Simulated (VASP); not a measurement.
# Sr (P6_3/mmc) in VASP: notebook

Sr is run at these levels: PBEsol; tasks: single point.

Everything below comes from runs of VASP 6.6.1. Logs are shortened: lines on timing, memory, paths and dates and some standing lists are left out, and cuts for length are marked.

### Step 1. The cell of the first run

Symmetry: P6_3/mmc, No. 194, hexagonal system. The conventional cell has a = 4.069 Å, b = 4.069 Å, c = 6.934 Å, α = 90.00°, β = 90.00°, γ = 120.00°. Sr (site symmetry -6m2) has 12 Sr at 4.07 to 4.19 Å within 5.3 Å.

This isn't the form of Sr at room conditions, which is fcc.

### Step 2. Single point, PBEsol (biaxial strain in the a-b plane: -3.0 %, then relaxed in part)

File INCAR:

```
SYSTEM = Sr
PREC = Accurate ; ENCUT = 520
EDIFF = 1E-6 ; ISMEAR = 0
SIGMA = 0.1 ; LREAL = .False.
LASPH = .True. ; NELM = 80
ALGO = Fast ; ISIF = 2
LWAVE = .False. ; LCHARG = .False.
GGA = PS ; NBANDS = 17
```

File KPOINTS:

```
Automatic mesh
0
Gamma
  12 12 8
  0 0 0
```

File POSCAR:

```
Sr
1.0
    4.0687012513      0.0000000000      0.0000000000
   -2.0343506256      3.5235986440      0.0000000000
    0.0000000000      0.0000000000      6.9342700885
Sr
2
Direct
    0.3333333333      0.6666666667      0.2500000000
    0.6666666667      0.3333333333      0.7500000000
```

Potentials or basis: VASP PAW PBE potentials, release 64 (Sr_sv).

Run with:

```
cat potpaw_PBE.64/Sr_sv/POTCAR > POTCAR
mpirun -np 1 vasp_std > vasp.out
```

OUTCAR:

```text
SYSTEM = Sr
   PREC = Accurate
   ENCUT = 520
   EDIFF = 1E-6
   ISMEAR = 0
   LREAL = .False.
   LASPH = .True.
   NELM = 80
   ISIF = 2
   GGA = PS

 ion  position               nearest neighbor table
   1  0.333  0.667  0.250-   2 4.19   2 4.19   2 4.19   2 4.19   2 4.19   2 4.19
   2  0.667  0.333  0.750-   1 4.19   1 4.19   1 4.19   1 4.19   1 4.19   1 4.19

  LATTYP: Found a hexagonal cell.
 ALAT       =     4.0687012513
 C/A-ratio  =     1.7042957102

  Lattice vectors:

 A1 = (   4.0687012513,   0.0000000000,   0.0000000000)
 A2 = (  -2.0343506256,   3.5235986440,   0.0000000000)
 A3 = (   0.0000000000,   0.0000000000,   6.9342700885)

Analysis of symmetry for initial positions (statically):
=====================================================================
 Subroutine PRICEL returns:
 Original cell was already a primitive cell.

 Routine SETGRP: Setting up the symmetry group for a
 hexagonal supercell.

 Subroutine GETGRP returns: Found 24 space group operations
 (whereof 12 operations were pure point group operations)
 out of a pool of 24 trial point group operations.

The static configuration has the point symmetry D_3d.
 The point group associated with its full space group is D_6h.

Analysis of symmetry for dynamics (positions and initial velocities):
=====================================================================
 Subroutine PRICEL returns:
 Original cell was already a primitive cell.

 Routine SETGRP: Setting up the symmetry group for a
 hexagonal supercell.

 Subroutine GETGRP returns: Found 24 space group operations
 (whereof 12 operations were pure point group operations)
 out of a pool of 24 trial point group operations.

The dynamic configuration has the point symmetry D_3d.
 The point group associated with its full space group is D_6h.

 Subroutine INISYM returns: Found 24 space group operations
 (whereof 12 operations are pure point group operations),
 and found     1 'primitive' translations

----------------------------------------------------------------------------------------

                                     Primitive cell

  volume of cell :      99.4130

  direct lattice vectors                    reciprocal lattice vectors
     4.068701251  0.000000000  0.000000000     0.245778674  0.141900384  0.000000000
    -2.034350626  3.523598644  0.000000000     0.000000000  0.283800768  0.000000000
     0.000000000  0.000000000  6.934270088     0.000000000  0.000000000  0.144211285

  length of vectors
     4.068701251  4.068701251  6.934270088     0.283800768  0.283800768  0.144211285

  position of ions in fractional coordinates (direct lattice)
     0.333333333  0.666666667  0.250000000
     0.666666667  0.333333333  0.750000000

  ion indices of the primitive-cell ions
   primitive index   ion index
                 1           1
                 2           2

----------------------------------------------------------------------------------------

 KPOINTS: Automatic mesh

Automatic generation of k-mesh.
 Grid dimensions read from file:
 generate k-points for:   12   12    8

 Generating k-lattice:

  Cartesian coordinates                     Fractional coordinates (reciprocal lattice)
     0.020481556  0.011825032  0.000000000     0.083333333  0.000000000  0.000000000
     0.000000000  0.023650064  0.000000000     0.000000000  0.083333333  0.000000000
     0.000000000  0.000000000  0.018026411     0.000000000  0.000000000  0.125000000

  Length of vectors
     0.023650064  0.023650064  0.018026411

  Shift w.r.t. Gamma in fractional coordinates (k-lattice)
     0.000000000  0.000000000  0.000000000

 Subroutine IBZKPT returns following result:
 ===========================================

 Found     95 irreducible k-points:

 Following reciprocal coordinates:
            Coordinates               Weight
  0.000000  0.000000  0.000000      1.000000
  0.083333  0.000000  0.000000      6.000000
  0.166667  0.000000  0.000000      6.000000
  0.250000 -0.000000  0.000000      6.000000
  0.333333  0.000000  0.000000      6.000000
  0.416667  0.000000  0.000000      6.000000
[... 16 lines left out ...]
  0.250000 -0.000000  0.125000     12.000000
  0.333333  0.000000  0.125000     12.000000
 [... further k-points ...]
   k-points           NKPTS =     95   k-points in BZ     NKDIM =     95   number of bands    NBANDS=     17
   number of dos      NEDOS =    301   number of ions     NIONS =      2
   total plane-waves  NPLWV =  48600
   dimension x,y,z NGX =    30 NGY =   30 NGZ =   54
   dimension x,y,z NGXF=    60 NGYF=   60 NGZF=  108
   ions per type =               2
   NGX,Y,Z   is equivalent  to a cutoff of  12.26, 12.26, 12.95 a.u.
   NGXF,Y,Z  is equivalent  to a cutoff of  24.52, 24.52, 25.89 a.u.
 SYSTEM =  Sr
   PREC   = accura    normal or accurate (medium, high low for compatibility)
   ISTART =      0    job   : 0-new  1-cont  2-samecut
   ICHARG =      2    charge: 1-file 2-atom 10-const
   ISPIN  =      1    spin polarized calculation?
   LNONCOLLINEAR =      F non collinear calculations
   LSORBIT =      F    spin-orbit coupling
   LASPH  =      T    aspherical Exc in radial PAW
   ENCUT  =  520.0 eV  38.22 Ry    6.18 a.u.   7.57  7.57 12.89*2*pi/ulx,y,z
   NELM   =     80;   NELMIN=  2; NELMDL= -5     # of ELM steps
   EDIFF  = 0.1E-05   stopping-criterion for ELM
   LREAL  =      F    real-space projection
   EDIFFG = 0.1E-04   stopping-criterion for IOM
   NSW    =      0    number of steps for IOM
   IBRION =     -1    ionic relax: 0-MD 1-quasi-New 2-CG
   NFREE  =      0    steps in history (QN), initial steepest desc. (CG)
   ISIF   =      2    stress and relaxation
   ISYM   =      2    0-nonsym 1-usesym 2-fastsym
   POTIM  = 0.5000    time-step for ionic-motion
   TEBEG  =    0.0;   TEEND  =   0.0 temperature during run
   PSTRESS=    0.0 pullay stress
   NELECT =      20.0000    total number of electrons
   NUPDOWN=      -1.0000    fix difference up-down
   EMIN   =  10.00;   EMAX   =-10.00  energy-range for DOS
   EFERMI =   0.00;   METHOD = LEGACY
   ISMEAR =     0;   SIGMA  =   0.10  broadening in eV -4-tet -1-fermi 0-gaus
   EFERMI_NEDOS =   21; number of points for ismear=-14 and -15
   IALGO  =     68    algorithm
   IMIX   =      4    mixing-type and parameters
     AMIX     =   0.40;   BMIX     =  1.00
     AMIX_MAG =   1.60;   BMIX_MAG =  1.00
  volume/ion in A,a.u.               =      49.71       335.44
  Fermi-wavevector in a.u.,A,eV,Ry     =   0.959262  1.812742 12.519853  0.920183
  Thomas-Fermi vector in A             =   2.088442
   LORBIT       =      0    0 simple, 1 ext, 2 COOP (PROOUT), +10 PAW based schemes
   GGA     = PS    functional components
   LHFCALC =     F    Hartree Fock is set to
   AEXX    =    0.0000 exact exchange contribution
   IVDW    =     0    specifies the selected vdW correction
   LEPSILON=     F    determine dielectric tensor
   LRPA    =     F    only Hartree local field effects (RPA)
 non-spin polarized calculation
 RMM-DIIS sequential band-by-band and
 Gauss-broadening in eV      SIGMA  =   0.10
  energy-cutoff  :      520.00
  volume of cell :       99.41
 maximum number of plane-waves:      2706
   NGX = 15   NGY = 15   NGZ = 25

 number of electron      20.0000000 magnetization

 Free energy of the ion-electron system (eV)
  ---------------------------------------------------
  ext. energy  EPLUGINS =         0.00000000
  ---------------------------------------------------
  free energy    TOTEN  =        -3.65682039 eV

  energy without entropy =       -3.64300747  energy(sigma->0) =       -3.64991393

 E-fermi :   1.8424     XC(G=0):  -7.7518

 val. band max:        1.8344469749   @ k =   0.2500   0.1667   0.0000
 cond. band min:       1.8461212984   @ k =   0.3333   0.3333   0.1250
 fundamental gap:      0.0116743235
 Fermi energy:         1.8424204030

 k-point     1 :       0.0000    0.0000    0.0000
  band No.  band energies     occupation
      1     -34.4930      2.00000
      2     -34.4743      2.00000
      3     -16.6286      2.00000
      4     -16.3995      2.00000
      5     -16.3995      2.00000
      6     -16.3738      2.00000
[... 9 lines left out ...]
     16       4.6929      0.00000
     17       5.4581      0.00000

 k-point     2 :       0.0833    0.0000    0.0000
  band No.  band energies     occupation
      1     -34.4915      2.00000
      2     -34.4734      2.00000
      3     -16.6224      2.00000
      4     -16.4164      2.00000
      5     -16.4044      2.00000
      6     -16.3871      2.00000
[... 9 lines left out ...]
     16       4.8041      0.00000
     17       5.2450      0.00000

 k-point     3 :       0.1667    0.0000    0.0000
  band No.  band energies     occupation
      1     -34.4873      2.00000
      2     -34.4709      2.00000
      3     -16.6045      2.00000
      4     -16.4626      2.00000
      5     -16.4338      2.00000
      6     -16.4176      2.00000
[... 9 lines left out ...]
     16       4.7239      0.00000
     17       5.1175      0.00000

 k-point     4 :       0.2500   -0.0000    0.0000
  band No.  band energies     occupation
      1     -34.4815      2.00000
      2     -34.4676      2.00000
      3     -16.5780      2.00000
      4     -16.5257      2.00000
      5     -16.4955      2.00000
      6     -16.4351      2.00000
[... 9 lines left out ...]
     16       4.9274      0.00000
     17       5.2377      0.00000
[... 343 lines left out ...]
      1     -34.4867      2.00000
      2     -34.4715      2.00000
      3     -16.5975      2.00000
      4     -16.4604      2.00000
      5     -16.4383      2.00000
      6     -16.4162      2.00000
[... 9 lines left out ...]
     16       4.9806      0.00000
     17       5.1705      0.00000

 k-point    23 :       0.2500   -0.0000    0.1250
  band No.  band energies     occupation
      1     -34.4809      2.00000
      2     -34.4681      2.00000
      3     -16.5771      2.00000
      4     -16.5195      2.00000
      5     -16.4989      2.00000
      6     -16.4335      2.00000
[... 9 lines left out ...]
     16       5.0609      0.00000
     17       5.2618      0.00000

 k-point    24 :       0.3333    0.0000    0.1250
  band No.  band energies     occupation
      1     -34.4749      2.00000
      2     -34.4650      2.00000
      3     -16.5956      2.00000
      4     -16.5616      2.00000
      5     -16.5318      2.00000
      6     -16.4503      2.00000
[... 9 lines left out ...]
     16       5.4543      0.00000
     17       6.2616      0.00000

 [... further k-points ...]

------------------------ aborting loop because EDIFF is reached ----------------------------------------

  FORCE on cell =-STRESS in cart. coord.  units (eV):
  Direction    XX          YY          ZZ          XY          YZ          ZX
  --------------------------------------------------------------------------------------
  -------------------------------------------------------------------------------------
  Total        0.6423797      0.6423797      0.0055717      0.0000000      0.0000000     -0.0000000
  in kB       10.3528372     10.3528372      0.0897949      0.0000000      0.0000000     -0.0000000
  external PRESSURE =       6.9318231 kB  Pullay stress =       0.0000000 kB

 VOLUME and BASIS-vectors are now :
 -----------------------------------------------------------------------------
  energy-cutoff  :      520.00
  volume of cell :       99.41
      direct lattice vectors                 reciprocal lattice vectors
     4.068701251  0.000000000  0.000000000     0.245778674  0.141900384  0.000000000
    -2.034350626  3.523598644  0.000000000     0.000000000  0.283800768  0.000000000
     0.000000000  0.000000000  6.934270088     0.000000000  0.000000000  0.144211285

 POSITION                                       TOTAL-FORCE (eV/Angst)
 -----------------------------------------------------------------------------------
     -0.00000      2.34907      1.73357         0.000000      0.000000      0.000000
      2.03435      1.17453      5.20070        -0.000000      0.000000      0.000000
 -----------------------------------------------------------------------------------
    total drift:                               -0.000000      0.000000     -0.000000

  FREE ENERGIE OF THE ION-ELECTRON SYSTEM (eV)
  ---------------------------------------------------
  free  energy   TOTEN  =        -3.6568203911 eV

  energy  without entropy=       -3.6430074738  energy(sigma->0) =       -3.64991393
```

It took 76 s on 1 thread of AMD EPYC 9R45 (Zen 5), shared host; peak memory 0.27 GiB.

What came out:

* Free energy: -3.6568 eV
* Pressure: 0.7 GPa
* Band gap on the k mesh: zero (bands 10 and 11 overlap by 0.23 eV)

Stress tensor (GPa, compression positive):
```
1.04 0.00 0.00
0.00 1.04 0.00
0.00 0.00 0.01
```

Levels at points of the mesh, in eV from the Fermi level:
```tsv
k point	band 6	band 7	band 8	band 9	band 10	band 11	band 12	band 13	band 14	band 15
(0.00, 0.00, 0.00)	-18.22	-18.21	-18.21	-3.81	-1.32	0.05	2.17	2.46	2.46	2.85
(0.50, 0.00, 0.00)	-18.31	-18.27	-18.26	-1.07	-0.48	-0.04	0.28	1.33	1.92	2.44
(0.00, 0.00, 0.50)	-18.23	-18.23	-18.23	-2.84	-2.84	1.17	1.17	2.48	2.48	2.48
(0.50, 0.00, 0.50)	-18.29	-18.28	-18.28	-0.87	-0.87	0.38	0.38	1.34	1.34	3.30
```

Caveat: the cell differs from its parent crystal (biaxial strain in the a-b plane: -3.0 %, then relaxed in part); the PAW data sets were made with another functional, which shifts forces and pressure a little.

### Step 3. Single point, PBEsol (biaxial strain in the a-b plane: -3.0 %)

File INCAR:

```
PREC     = Accurate       # precision mode
ENCUT    = 520            # plane-wave cutoff, eV
EDIFF    = 1E-6           # SCF threshold, eV
ISMEAR   = 0              # smearing method
SIGMA    = 0.1            # smearing width, eV
LREAL    = False          # projectors in reciprocal space
LASPH    = True           # aspherical terms in the spheres
NELM     = 60             # most SCF steps
ALGO     = Fast           # electronic algorithm
ISIF     = 2              # what is computed and relaxed
LWAVE    = False          # write WAVECAR
LCHARG   = False          # write CHGCAR
GGA      = PS             # functional
NBANDS   = 17             # bands
```

File KPOINTS:

```
regular mesh
0
Gamma
  12 12 8
```

Changes to POSCAR since step 2:

```diff
@@ -4,3 +4,3 @@
    -2.0343506256      3.5235986440      0.0000000000
-    0.0000000000      0.0000000000      6.9342700885
+    0.0000000000      0.0000000000      7.0023387480
 Sr
```

Potentials or basis: VASP PAW PBE potentials, release 64 (Sr_sv).

Run with:

```
cat potpaw_PBE.64/Sr_sv/POTCAR > POTCAR
mpirun -np 1 vasp_std > vasp.out
```

OUTCAR:

```text
PREC = Accurate
   ENCUT = 520
   EDIFF = 1E-6
   ISMEAR = 0
   LREAL = False
   LASPH = True
   NELM = 60
   ISIF = 2
   GGA = PS

 ion  position               nearest neighbor table
   1  0.333  0.667  0.250-   2 4.22   2 4.22   2 4.22   2 4.22   2 4.22   2 4.22
   2  0.667  0.333  0.750-   1 4.22   1 4.22   1 4.22   1 4.22   1 4.22   1 4.22

  LATTYP: Found a hexagonal cell.
 ALAT       =     4.0687012513
 C/A-ratio  =     1.7210255351

  Lattice vectors:

 A1 = (   4.0687012513,   0.0000000000,   0.0000000000)
 A2 = (  -2.0343506256,   3.5235986440,   0.0000000000)
 A3 = (   0.0000000000,   0.0000000000,   7.0023387480)

Analysis of symmetry for initial positions (statically):
=====================================================================
 Subroutine PRICEL returns:
 Original cell was already a primitive cell.

 Routine SETGRP: Setting up the symmetry group for a
 hexagonal supercell.

 Subroutine GETGRP returns: Found 24 space group operations
 (whereof 12 operations were pure point group operations)
 out of a pool of 24 trial point group operations.

The static configuration has the point symmetry D_3d.
[... 162 lines left out ...]
  energy without entropy =       -3.64235049  energy(sigma->0) =       -3.64919801

 E-fermi :   1.8033     XC(G=0):  -7.7201

 val. band max:        1.7998677659   @ k =   0.4167   0.0833   0.0000
 cond. band min:       1.8058089022   @ k =   0.3333   0.3333   0.0000
 fundamental gap:      0.0059411363
 Fermi energy:         1.8033310765

 k-point     1 :       0.0000    0.0000    0.0000
  band No.  band energies     occupation
      1     -34.5497      2.00000
      2     -34.5327      2.00000
      3     -16.6734      2.00000
      4     -16.4554      2.00000
      5     -16.4554      2.00000
      6     -16.4338      2.00000
[... 457 lines left out ...]
      4     -16.6185      2.00000
      5     -16.5824      2.00000
      6     -16.5055      2.00000
[... 9 lines left out ...]
     16       5.3458      0.00000
     17       5.8340      0.00000

 [... further k-points ...]

------------------------ aborting loop because EDIFF is reached ----------------------------------------

  FORCE on cell =-STRESS in cart. coord.  units (eV):
  Direction    XX          YY          ZZ          XY          YZ          ZX
  --------------------------------------------------------------------------------------
  -------------------------------------------------------------------------------------
  Total        0.6197816      0.6197816     -0.1710208      0.0000000      0.0000000      0.0000000
  in kB        9.8915403      9.8915403     -2.7294438      0.0000000      0.0000000      0.0000000
  external PRESSURE =       5.6845456 kB  Pullay stress =       0.0000000 kB

 VOLUME and BASIS-vectors are now :
 -----------------------------------------------------------------------------
  energy-cutoff  :      520.00
  volume of cell :      100.39
      direct lattice vectors                 reciprocal lattice vectors
     4.068701251  0.000000000  0.000000000     0.245778674  0.141900384  0.000000000
    -2.034350626  3.523598644  0.000000000     0.000000000  0.283800768  0.000000000
     0.000000000  0.000000000  7.002338748     0.000000000  0.000000000  0.142809429

 POSITION                                       TOTAL-FORCE (eV/Angst)
 -----------------------------------------------------------------------------------
     -0.00000      2.34907      1.75058        -0.000000      0.000000      0.000000
      2.03435      1.17453      5.25175         0.000000     -0.000000      0.000000
 -----------------------------------------------------------------------------------
    total drift:                               -0.000000      0.000000     -0.000000

  FREE ENERGIE OF THE ION-ELECTRON SYSTEM (eV)
  ---------------------------------------------------
  free  energy   TOTEN  =        -3.6560455382 eV

  energy  without entropy=       -3.6423504912  energy(sigma->0) =       -3.64919801
```

It took 76 s on 1 thread of AMD EPYC 9R45 (Zen 5), shared host; peak memory 0.27 GiB.

What came out:

```yaml
Free_energy: -3.6560 eV
Pressure: 0.6 GPa
Band_gap_on_the_k_mesh: zero (bands 10 and 11 overlap by 0.27 eV)
```

Levels at points of the mesh, in eV from the Fermi level:
```tsv
k point	band 7	band 8	band 9	band 10	band 11	band 12	band 13	band 14
(0.00, 0.00, 0.00)	-18.23	-18.23	-3.79	-1.34	0.01	2.11	2.46	2.46
(0.50, 0.00, 0.00)	-18.28	-18.28	-1.06	-0.47	-0.03	0.30	1.31	1.88
(0.00, 0.00, 0.50)	-18.25	-18.25	-2.85	-2.85	1.13	1.13	2.49	2.49
(0.50, 0.00, 0.50)	-18.30	-18.30	-0.85	-0.85	0.37	0.37	1.32	1.32
```

Caveat: the cell differs from its parent crystal (biaxial strain in the a-b plane: -3.0 %); the PAW data sets were made with another functional, which shifts forces and pressure a little.

(Continued in part 2 of 2.)

The gap in the log of VASP goes by the Fermi energy; the results here count the filled bands.